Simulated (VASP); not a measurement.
# LaTlS2 (P4/mmm) in VASP: a series of runs, part 2 of 2

VASP 6.6.1.

## (4) Single point, r2SCAN

Contents of POSCAR:

```
LaTlS2
1.0
    4.2818426401      0.0000000000      0.0000000000
    0.0000000000      4.2818426401      0.0000000000
    0.0000000000      0.0000000000      5.9412961672
Tl S La
1 2 1
Direct
    0.0000000000      0.0000000000      0.0000000000
    0.0000000000      0.0000000000      0.5000000000
    0.5000000000      0.5000000000      0.0000000000
    0.5000000000      0.5000000000      0.5000000000
```

Contents of INCAR.step1:

```
PREC = Accurate ; ENCUT = 550
ISMEAR = -1 ; SIGMA = 0.02
LREAL = False ; LASPH = True
NELM = 200 ; NBANDS = 26
GGA = PE ; ALGO = Normal
EDIFF = 1E-5 ; LWAVE = True
LCHARG = False ; GGA_COMPAT = False
LMAXMIX = 6
```

Contents of INCAR.step2:

```
PREC = Accurate ; ENCUT = 550
EDIFF = 1E-6 ; ISMEAR = -1
SIGMA = 0.02 ; LREAL = False
LASPH = True ; NELM = 200
ALGO = Normal ; ISIF = 2
LWAVE = False ; LCHARG = False
METAGGA = R2SCAN ; LMIXTAU = True
NBANDS = 26 ; ISTART = 1
GGA_COMPAT = False ; LMAXMIX = 6
```

Contents of KPOINTS:

```
regular mesh
0
Gamma
  6 6 4
```

Potentials or basis: VASP PAW PBE potentials, release 64 (Tl_d, S, La).

Launch:

```bash
cat potpaw_PBE.64/Tl_d/POTCAR potpaw_PBE.64/S/POTCAR potpaw_PBE.64/La/POTCAR > POTCAR
cp INCAR.step1 INCAR
mpirun -np 1 vasp_std > vasp.out
cp INCAR.step2 INCAR
mpirun -np 1 vasp_std > vasp.out
```

OUTCAR:

```text
PREC = Accurate
   ENCUT = 550
   EDIFF = 1E-6
   ISMEAR = -1
   LREAL = False
   LASPH = True
   NELM = 200
   ISIF = 2
   METAGGA = R2SCAN
   ISTART = 1

 ion  position               nearest neighbor table
   1  0.000  0.000  0.000-   2 2.97   2 2.97   3 3.03   3 3.03   3 3.03   3 3.03
   2  0.000  0.000  0.500-   1 2.97   1 2.97   4 3.03   4 3.03   4 3.03   4 3.03
   3  0.500  0.500  0.000-   4 2.97   4 2.97   1 3.03   1 3.03   1 3.03   1 3.03
   4  0.500  0.500  0.500-   3 2.97   3 2.97   2 3.03   2 3.03   2 3.03   2 3.03

  LATTYP: Found a simple tetragonal cell.
 ALAT       =     4.2818426401
 C/A-ratio  =     1.3875559348

  Lattice vectors:

 A1 = (   4.2818426401,   0.0000000000,   0.0000000000)
 A2 = (   0.0000000000,   4.2818426401,   0.0000000000)
 A3 = (   0.0000000000,   0.0000000000,   5.9412961672)

Analysis of symmetry for initial positions (statically):
=====================================================================
 Subroutine PRICEL returns:
 Original cell was already a primitive cell.

 Routine SETGRP: Setting up the symmetry group for a
 simple tetragonal supercell.

 Subroutine GETGRP returns: Found 16 space group operations
 (whereof 16 operations were pure point group operations)
 out of a pool of 16 trial point group operations.

The static configuration has the point symmetry D_4h.

Analysis of symmetry for dynamics (positions and initial velocities):
=====================================================================
 Subroutine PRICEL returns:
 Original cell was already a primitive cell.

 Routine SETGRP: Setting up the symmetry group for a
 simple tetragonal supercell.

 Subroutine GETGRP returns: Found 16 space group operations
 (whereof 16 operations were pure point group operations)
 out of a pool of 16 trial point group operations.

The dynamic configuration has the point symmetry D_4h.

 Subroutine INISYM returns: Found 16 space group operations
 (whereof 16 operations are pure point group operations),
 and found     1 'primitive' translations

----------------------------------------------------------------------------------------

                                     Primitive cell

  volume of cell :     108.9288

  direct lattice vectors                    reciprocal lattice vectors
     4.281842640  0.000000000  0.000000000     0.233544314  0.000000000  0.000000000
     0.000000000  4.281842640  0.000000000     0.000000000  0.233544314  0.000000000
     0.000000000  0.000000000  5.941296167     0.000000000  0.000000000  0.168313441

  length of vectors
     4.281842640  4.281842640  5.941296167     0.233544314  0.233544314  0.168313441

  position of ions in fractional coordinates (direct lattice)
     0.000000000  0.000000000  0.000000000
     0.000000000  0.000000000  0.500000000
     0.500000000  0.500000000  0.000000000
     0.500000000  0.500000000  0.500000000

  ion indices of the primitive-cell ions
   primitive index   ion index
                 1           1
                 2           2
                 3           3
                 4           4

----------------------------------------------------------------------------------------

 KPOINTS: regular mesh

Automatic generation of k-mesh.
 Grid dimensions read from file:
 generate k-points for:    6    6    4

 Generating k-lattice:

  Cartesian coordinates                     Fractional coordinates (reciprocal lattice)
     0.038924052  0.000000000  0.000000000     0.166666667  0.000000000  0.000000000
     0.000000000  0.038924052  0.000000000     0.000000000  0.166666667  0.000000000
     0.000000000  0.000000000  0.042078360     0.000000000  0.000000000  0.250000000

  Length of vectors
     0.038924052  0.038924052  0.042078360

  Shift w.r.t. Gamma in fractional coordinates (k-lattice)
     0.000000000  0.000000000  0.000000000

 Subroutine IBZKPT returns following result:
 ===========================================

 Found     30 irreducible k-points:

 Following reciprocal coordinates:
            Coordinates               Weight
  0.000000  0.000000  0.000000      1.000000
  0.166667  0.000000  0.000000      4.000000
  0.333333  0.000000  0.000000      4.000000
  0.500000  0.000000  0.000000      2.000000
  0.166667  0.166667  0.000000      4.000000
  0.333333  0.166667  0.000000      8.000000
[... 16 lines left out ...]
  0.333333  0.000000  0.500000      4.000000
  0.500000  0.000000  0.500000      2.000000
 [... further k-points ...]
   k-points           NKPTS =     30   k-points in BZ     NKDIM =     30   number of bands    NBANDS=     26
   number of dos      NEDOS =    301   number of ions     NIONS =      4
   total plane-waves  NPLWV =  62208
   dimension x,y,z NGX =    36 NGY =   36 NGZ =   48
   dimension x,y,z NGXF=    72 NGYF=   72 NGZF=   96
   ions per type =               1   2   1
   NGX,Y,Z   is equivalent  to a cutoff of  13.98, 13.98, 13.43 a.u.
   NGXF,Y,Z  is equivalent  to a cutoff of  27.95, 27.95, 26.86 a.u.
 SYSTEM =  unknown system
   PREC   = accura    normal or accurate (medium, high low for compatibility)
   ISTART =      1    job   : 0-new  1-cont  2-samecut
   ICHARG =      0    charge: 1-file 2-atom 10-const
   ISPIN  =      1    spin polarized calculation?
   LNONCOLLINEAR =      F non collinear calculations
   LSORBIT =      F    spin-orbit coupling
   LASPH  =      T    aspherical Exc in radial PAW
   ENCUT  =  550.0 eV  40.42 Ry    6.36 a.u.   8.19  8.19 11.36*2*pi/ulx,y,z
   NELM   =    200;   NELMIN=  2; NELMDL=  0     # of ELM steps
   EDIFF  = 0.1E-05   stopping-criterion for ELM
   LREAL  =      F    real-space projection
   EDIFFG = 0.1E-04   stopping-criterion for IOM
   NSW    =      0    number of steps for IOM
   IBRION =     -1    ionic relax: 0-MD 1-quasi-New 2-CG
   NFREE  =      0    steps in history (QN), initial steepest desc. (CG)
   ISIF   =      2    stress and relaxation
   ISYM   =      2    0-nonsym 1-usesym 2-fastsym
   POTIM  = 0.5000    time-step for ionic-motion
   TEBEG  =    0.0;   TEEND  =   0.0 temperature during run
   PSTRESS=    0.0 pullay stress
   NELECT =      36.0000    total number of electrons
   NUPDOWN=      -1.0000    fix difference up-down
   EMIN   =  10.00;   EMAX   =-10.00  energy-range for DOS
   EFERMI =   0.00;   METHOD = LEGACY
   ISMEAR =    -1;   SIGMA  =   0.02  broadening in eV -4-tet -1-fermi 0-gaus
   EFERMI_NEDOS =   21; number of points for ismear=-14 and -15
   IALGO  =     38    algorithm
   IMIX   =      4    mixing-type and parameters
     AMIX     =   0.40;   BMIX     =  1.00
     AMIX_MAG =   1.60;   BMIX_MAG =  1.00
  volume/ion in A,a.u.               =      27.23       183.77
  Fermi-wavevector in a.u.,A,eV,Ry     =   1.131865  2.138916 17.430687  1.281119
  Thomas-Fermi vector in A             =   2.268565
   LORBIT       =      0    0 simple, 1 ext, 2 COOP (PROOUT), +10 PAW based schemes
   METAGGA = R2SCAN    functional components
   LHFCALC =     F    Hartree Fock is set to
   AEXX    =    0.0000 exact exchange contribution
   IVDW    =     0    specifies the selected vdW correction
   LEPSILON=     F    determine dielectric tensor
   LRPA    =     F    only Hartree local field effects (RPA)
 non-spin polarized calculation
  energy-cutoff  :      550.00
  volume of cell :      108.93
 maximum number of plane-waves:      3216
 NGX is ok and might be reduce to    36

 number of electron      36.0000001 magnetization

 Free energy of the ion-electron system (eV)
  ---------------------------------------------------
  ext. energy  EPLUGINS =         0.00000000
  ---------------------------------------------------
  free energy    TOTEN  =      -105.10031828 eV

  energy without entropy =     -105.09760902  energy(sigma->0) =     -105.09896365

 E-fermi :   6.1607     XC(G=0):  -9.9984

 val. band max:        6.0754330220   @ k =   0.3333   0.1667   0.5000
 cond. band min:       6.1751830542   @ k =   0.1667   0.0000   0.0000
 fundamental gap:      0.0997500322
 Fermi energy:         6.1606723471

 k-point     1 :       0.0000    0.0000    0.0000
  band No.  band energies     occupation
      1     -28.5886      2.00000
      2     -11.8029      2.00000
      3     -11.7841      2.00000
      4     -11.7841      2.00000
      5      -7.7429      2.00000
      6      -6.9792      2.00000
[... 18 lines left out ...]
     25       8.1233      0.00000
     26       8.1953      0.00000
[... 644 lines left out ...]
      4     -11.7338      2.00000
      5      -6.8724      2.00000
      6      -6.2072      2.00000
[... 18 lines left out ...]
     25       7.8499      0.00000
     26       8.6390      0.00000

 [... further k-points ...]
[... 5 lines left out ...]
  --------------------------------------------------------------------------------------
  -------------------------------------------------------------------------------------
  Total       -0.0611297     -0.0611297     -0.0777486      0.0000000      0.0000000      0.0000000
  in kB       -0.8991246     -0.8991246     -1.1435644      0.0000000      0.0000000      0.0000000
  external PRESSURE =      -0.9806045 kB  Pullay stress =       0.0000000 kB

 VOLUME and BASIS-vectors are now :
 -----------------------------------------------------------------------------
  energy-cutoff  :      550.00
  volume of cell :      108.93
      direct lattice vectors                 reciprocal lattice vectors
     4.281842640  0.000000000  0.000000000     0.233544314  0.000000000  0.000000000
     0.000000000  4.281842640  0.000000000     0.000000000  0.233544314  0.000000000
     0.000000000  0.000000000  5.941296167     0.000000000  0.000000000  0.168313441

 POSITION                                       TOTAL-FORCE (eV/Angst)
 -----------------------------------------------------------------------------------
      0.00000      0.00000      0.00000         0.000000      0.000000      0.000000
      0.00000      0.00000      2.97065         0.000000      0.000000      0.000000
      2.14092      2.14092      0.00000         0.000000      0.000000      0.000000
      2.14092      2.14092      2.97065         0.000000      0.000000      0.000000
 -----------------------------------------------------------------------------------
    total drift:                               -0.000000      0.000000     -0.000000

  FREE ENERGIE OF THE ION-ELECTRON SYSTEM (eV)
  ---------------------------------------------------
  free  energy   TOTEN  =      -105.1003182847 eV

  energy  without entropy=     -105.0976090186  energy(sigma->0) =     -105.09896365
```

Wall time 8.2 min (1 thread of Intel Xeon (Emerald Rapids), shared host); peak memory 0.33 GiB.

What came out:

| Item | Value |
| --- | --- |
| Free energy | -105.1003 eV |
| Pressure | -0.1 GPa |
| Band gap on the k mesh | zero (bands 18 and 19 overlap by 1.05 eV) |

Caveat: the PAW data sets were made with another functional, which shifts forces and pressure a little; spin-orbit coupling is left out, which moves the levels of the heavy elements.

The gap in the log of VASP goes by the Fermi energy; the results here count the filled bands.